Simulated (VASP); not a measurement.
# Al8O in VASP: a series of runs, part 2 of 2

VASP 6.6.1.

**3. Single point, PBEsol**

INCAR reads:

```
SYSTEM = Al8O
ALGO = Normal
DIPOL = 0.5 0.5 0.502
EDIFF = 1E-6
ENCUT = 1000
GGA = PS
GGA_COMPAT = .FALSE.
IDIPOL = 3
ISIF = 2
ISMEAR = 0
LASPH = .TRUE.
LCHARG = .FALSE.
LDIPOL = .TRUE.
LREAL = .FALSE.
LWAVE = .FALSE.
NBANDS = 25
NELM = 120
NELMDL = -8
PREC = Accurate
SIGMA = 0.1
```

KPOINTS reads:

```
k-points
0
G
  12 12 1
  0 0 0
```

POSCAR reads:

```
Al8O
1.0
    2.8362844922      0.0000000000      0.0000000000
   -1.4181422461      2.4562944226      0.0000000000
    0.0000000000      0.0000000000     35.3137615421
Al O
8 1
Direct
    0.3333333333      0.6666666667      0.2406993656
    0.0000000000      0.0000000000      0.3066945262
    0.6666666667      0.3333333333      0.3726896867
    0.0000000000      0.0000000000      0.4386848473
    0.3333333333      0.6666666667      0.5040338594
    0.0000000000      0.0000000000      0.5697335640
    0.6666666667      0.3333333333      0.6352564119
    0.0000000000      0.0000000000      0.6991927913
    0.0000000000      0.0000000000      0.7466676966
```

Potentials or basis: VASP PAW PBE potentials, release 64 (Al, O_h).

The run is started by

```console
$ cat potpaw_PBE.64/Al/POTCAR potpaw_PBE.64/O_h/POTCAR > POTCAR
$ mpirun -np 1 vasp_std > vasp.out
```

Wall time 15 min (1 thread of Intel Xeon Platinum 8259CL at 2.50GHz (Skylake/Cascade Lake), shared host); peak memory 0.8 GiB.

Results (log left out):

| Item | Value |
| --- | --- |
| Free energy | -37.2190 eV |
| Largest force | 0.099 eV/Å |
| Band gap on the k mesh | zero (bands 15 and 16 overlap by 3.24 eV) |

Forces on the atoms (eV/Å):
```
Al   0.000  0.000  0.014
Al   0.000  0.000  0.016
Al   0.000  0.000 -0.032
Al   0.000  0.000  0.004
Al   0.000  0.000 -0.003
Al   0.000  0.000  0.003
Al   0.000  0.000  0.000
Al   0.000  0.000 -0.099
O    0.000  0.000  0.096
```

Levels at points of the mesh, in eV from the Fermi level:
```csv
k point,band 12,band 13,band 14,band 15,band 16,band 17,band 18,band 19
"(0.00, 0.00, 0.00)",-1.06,0.39,0.39,0.49,2.17,3.61,4.48,5.52
"(0.50, 0.00, 0.00)",-2.46,-2.18,-1.64,-1.17,-0.33,-0.23,-0.22,1.01
```

Caveat: the PAW data sets were made with another functional, which shifts forces and pressure a little.

**4. Relaxation of the atoms, PBEsol**

INCAR reads:

```
  PREC = Accurate
  ENCUT = 520
  EDIFF = 1E-6
  ISMEAR = 0
  SIGMA = 0.1
  LREAL = F
  LASPH = T
  NELM = 80
  ALGO = Normal
  ISIF = 2
  LWAVE = F
  LCHARG = F
  LDIPOL = T
  IDIPOL = 3
  DIPOL = 0.5 0.5 0.504
  GGA = PS
  IBRION = 2
  NSW = 90
  EDIFFG = -0.03
```

KPOINTS reads:

```
regular mesh
0
Gamma
  12 12 1
```

POSCAR reads:

```
Al8O
1.0
    2.8362844922      0.0000000000      0.0000000000
   -1.4181422461      2.4562944226      0.0000000000
    0.0000000000      0.0000000000     35.3137615421
Al O
8 1
Selective dynamics
Direct
    0.3333333333      0.6666666667      0.2406993656  F F F
    0.0000000000      0.0000000000      0.3066945262  F F F
    0.6666666667      0.3333333333      0.3726896867  F F F
    0.0000000000      0.0000000000      0.4386848473  F F F
    0.3333333333      0.6666666667      0.5041562492  T T T
    0.0000000000      0.0000000000      0.5704373706  T T T
    0.6666666667      0.3333333333      0.6367922409  T T T
    0.0000000000      0.0000000000      0.7041304592  T T T
    0.0000000000      0.0000000000      0.7573674953  T T T
```

Potentials or basis: VASP PAW PBE potentials, release 64 (Al, O).

The run is started by

```console
$ cat potpaw_PBE.64/Al/POTCAR potpaw_PBE.64/O/POTCAR > POTCAR
$ mpirun -np 1 vasp_std > vasp.out
```

OUTCAR:

```text
PREC = Accurate
   ENCUT = 520
   EDIFF = 1E-6
   ISMEAR = 0
   LREAL = F
   LASPH = T
   NELM = 80
   ISIF = 2
   GGA = PS
   IBRION = 2
   NSW = 90
   EDIFFG = -0.03

 ion  position               nearest neighbor table
   1  0.333  0.667  0.241-   2 2.85   2 2.85   2 2.85
   2  0.000  0.000  0.307-   3 2.85   3 2.85   3 2.85   1 2.85   1 2.85   1 2.85
   3  0.667  0.333  0.373-   2 2.85   2 2.85   2 2.85   4 2.85   4 2.85   4 2.85
   4  0.000  0.000  0.439-   5 2.83   5 2.83   5 2.83   3 2.85   3 2.85   3 2.85
   5  0.333  0.667  0.504-   4 2.83   4 2.83   4 2.83   6 2.86   6 2.86   6 2.86
   6  0.000  0.000  0.570-   5 2.86   5 2.86   5 2.86   7 2.86   7 2.86   7 2.86
   7  0.667  0.333  0.637-   6 2.86   6 2.86   6 2.86   8 2.89   8 2.89   8 2.89
   8  0.000  0.000  0.704-   9 1.88   7 2.89   7 2.89   7 2.89
   9  0.000  0.000  0.757-   8 1.88

  LATTYP: Found a hexagonal cell.
 ALAT       =     2.8362844922
[... 438 lines left out ...]

 val. band max:        1.0394947345   @ k =   0.3333   0.1667   0.0000
 cond. band min:       1.1040878362   @ k =   0.3333   0.2500   0.0000
 fundamental gap:      0.0645931017
 Fermi energy:         1.0672291966

 k-point     1 :       0.0000    0.0000    0.0000
  band No.  band energies     occupation
      1     -15.8527      2.00000
      2     -10.0666      2.00000
      3      -9.7627      2.00000
      4      -9.2641      2.00000
      5      -8.5497      2.00000
      6      -7.6529      2.00000
[... 426 lines left out ...]
     19       0.6262      2.00000
     20       0.8438      1.99842

------------------------ aborting loop because EDIFF is reached ----------------------------------------

 vacuum level on the upper side and lower side of the slab       (xc-potential included)         2.719        -2.844

  FORCE on cell =-STRESS in cart. coord.  units (eV):
  Direction    XX          YY          ZZ          XY          YZ          ZX
  --------------------------------------------------------------------------------------
  -------------------------------------------------------------------------------------
  Total        0.6624198      0.6624198     -0.2125281     -0.0000000      0.0000000      0.0000000
  in kB        4.3138961      4.3138961     -1.3840533     -0.0000000      0.0000000      0.0000000
  external PRESSURE =       2.4145797 kB  Pullay stress =       0.0000000 kB
[... 24 lines left out ...]
  FREE ENERGIE OF THE ION-ELECTRON SYSTEM (eV)
  ---------------------------------------------------
  free  energy   TOTEN  =       -37.1952700492 eV

  energy  without entropy=      -37.1646129747  energy(sigma->0) =      -37.17994151

 reached required accuracy - stopping structural energy minimisation

 vacuum level on the upper side and lower side of the slab        10.776         5.131
```

OSZICAR:

```text
N       E                     dE             d eps       ncg     rms          rms(c)
DAV:   1     0.119762416539E+03    0.11976E+03   -0.10736E+04   760   0.115E+03
DAV:   2    -0.201430996822E+02   -0.13991E+03   -0.13325E+03  1016   0.191E+02
DAV:   3    -0.388753678878E+02   -0.18732E+02   -0.17509E+02  1092   0.607E+01
[... 658 lines left out ...]
DAV:   6    -0.371951361498E+02   -0.38886E-05   -0.13055E-05   940   0.197E-02    0.722E-03
DAV:   7    -0.371951362748E+02   -0.12499E-06   -0.55643E-06   776   0.119E-02
  46 F= -.37195136E+02 E0= -.37179796E+02  d E =-.188242E-02
       N       E                     dE             d eps       ncg     rms          rms(c)
DAV:   1    -0.371951605531E+02   -0.24403E-04   -0.12977E-04   820   0.767E-02    0.140E-02
DAV:   2    -0.371968628130E+02   -0.17023E-02   -0.43268E-03  1096   0.289E-01    0.393E-01
DAV:   3    -0.371951166040E+02    0.17462E-02   -0.
```

CONTCAR:

```text
Al8O
   1.00000000000000
     2.8362844921999999    0.0000000000000000    0.0000000000000000
    -1.4181422460999999    2.4562944226000001    0.0000000000000000
     0.0000000000000000    0.0000000000000000   35.3137615421000035
  Al              O
     8     1
Selective dynamics
Direct
     0.3333333332999970    0.6666666667000030    0.2406993656000012   F   F   F
     0.0000000000000000    0.0000000000000000    0.3066945261999976   F   F   F
     0.6666666667000030    0.3333333332999970    0.3726896866999994   F   F   F
     0.0000000000000000    0.0000000000000000    0.4386848473000029   F   F   F
     0.3333333332999970    0.6666666667000030    0.5042805488597548   T   T   T
     0.0000000000000000    0.0000000000000000    0.5700605389003961   T   T   T
     0.6666666667000030    0.3333333332999970    0.6355810002014283   T   T   T
     0.0000000000000000    0.0000000000000000    0.6995128988597927   T   T   T
     0.0000000000000000    0.0000000000000000    0.7471702647434307   T   T   T

  0.00000000E+00  0.00000000E+00  0.00000000E+00
  0.00000000E+00  0.00000000E+00  0.00000000E+00
  0.00000000E+00  0.00000000E+00  0.00000000E+00
  0.00000000E+00  0.00000000E+00  0.00000000E+00
  0.00000000E+00  0.00000000E+00  0.00000000E+00
  0.00000000E+00  0.00000000E+00  0.00000000E+00
  0.00000000E+00  0.00000000E+00  0.00000000E+00
  0.00000000E+00  0.00000000E+00  0.00000000E+00
  0.00000000E+00  0.00000000E+00  0.00000000E+00
```

Run time: 73 min. Hardware: 1 thread of Intel Xeon Platinum 8488C (Sapphire Rapids), shared host; peak memory 0.45 GiB.

What came out:

```yaml
Free_energy: -37.1953 eV
Energy_gained_by_relaxing: 41.0 meV/atom
Ionic_steps: 49
```

The path:
| step | energy change (eV) | largest force on free atoms (eV/Å) | pressure (GPa) |
| --- | --- | --- | --- |
| 1 | 0.0000 | 2.8910 | -1.59 |
| 3 | -0.3200 | 0.3436 | -0.39 |
| 5 | -0.3288 | 0.2757 | -0.33 |
| 7 | -0.3251 | 0.5269 | 0.05 |
| 9 | -0.3497 | 0.4404 | -0.36 |
| 11 | -0.3530 | 0.2550 | -0.28 |
| 13 | -0.3584 | 0.1190 | -0.15 |
| 15 | -0.3599 | 0.1795 | -0.08 |
| 17 | -0.3611 | 0.0374 | -0.12 |
| 19 | -0.3612 | 0.1005 | -0.14 |
| 21 | -0.3616 | 0.0552 | -0.12 |
| 23 | -0.3620 | 0.0871 | -0.08 |
| 25 | -0.3622 | 0.1537 | -0.04 |
| 27 | -0.3624 | 0.1281 | -0.03 |
| 29 | -0.3630 | 0.0639 | -0.05 |
| 31 | -0.3630 | 0.0766 | -0.05 |
| 33 | -0.3634 | 0.0715 | -0.08 |
| 35 | -0.3649 | 0.0541 | 0.03 |
| 37 | -0.3662 | 0.1101 | 0.13 |
| 39 | -0.3663 | 0.3965 | 0.38 |
| 41 | -0.3675 | 0.2083 | 0.26 |
| 43 | -0.3688 | 0.1007 | 0.26 |
| 45 | -0.3692 | 0.0435 | 0.25 |
| 47 | -0.3692 | 0.0421 | 0.26 |
| 49 | -0.3693 | 0.0279 | 0.24 |

Final structure:
```
Al O
1.0
     2.83628    0.00000    0.00000
    -1.41814    2.45629    0.00000
     0.00000    0.00000   35.31376
Al O
8 1
Direct
  0.33333 0.66667 0.24070
  0.00000 0.00000 0.30669
  0.66667 0.33333 0.37269
  0.00000 0.00000 0.43868
  0.33333 0.66667 0.50428
  0.00000 0.00000 0.57006
  0.66667 0.33333 0.63558
  0.00000 0.00000 0.69951
  0.00000 0.00000 0.74717
```

Levels at points of the mesh, in eV from the Fermi level:
```csv
k point,band 12,band 13,band 14,band 15,band 16,band 17,band 18,band 19
"(0.00, 0.00, 0.00)",-1.06,0.39,0.39,0.48,2.16,3.63,4.58,5.64
"(0.50, 0.00, 0.00)",-2.45,-2.18,-1.64,-1.17,-0.33,-0.23,-0.22,1.00
```

Caveat: the highest band is partly filled, so the run has too few bands; the PAW data sets were made with another functional, which shifts forces and pressure a little.

**5. Summary**

| task | potentials or basis | cell | cutoff (eV) | atoms held fixed (from 0) | gap on the mesh (eV) | largest force (eV/Å) |
| --- | --- | --- | --- | --- | --- | --- |
| single point | VASP PAW PBE potentials, release 64 (Al, O) | as given, atomic positions A | 520 | - | none | 0.04 |
| single point | VASP PAW PBE potentials, release 64 (Al, O_h) | as given, atomic positions B | 1000 | - | none | 0.10 |
| relaxation of the atoms | VASP PAW PBE potentials, release 64 (Al, O) | atoms relaxed, atomic positions C | 520 | [0, 1, 2, 3] | - | - |

Alike in all rows: level PBEsol; no spin polarisation; k mesh 12 × 12 × 1; smearing gaussian 0.1 eV.

Caveats: the PAW data sets were made with another functional, which shifts forces and pressure a little; the highest band is partly filled, so the run has too few bands (at least some runs).

Absolute energies hang on the potentials; compare differences alone.

The gap in the log of VASP goes by the Fermi energy; the results here count the filled bands.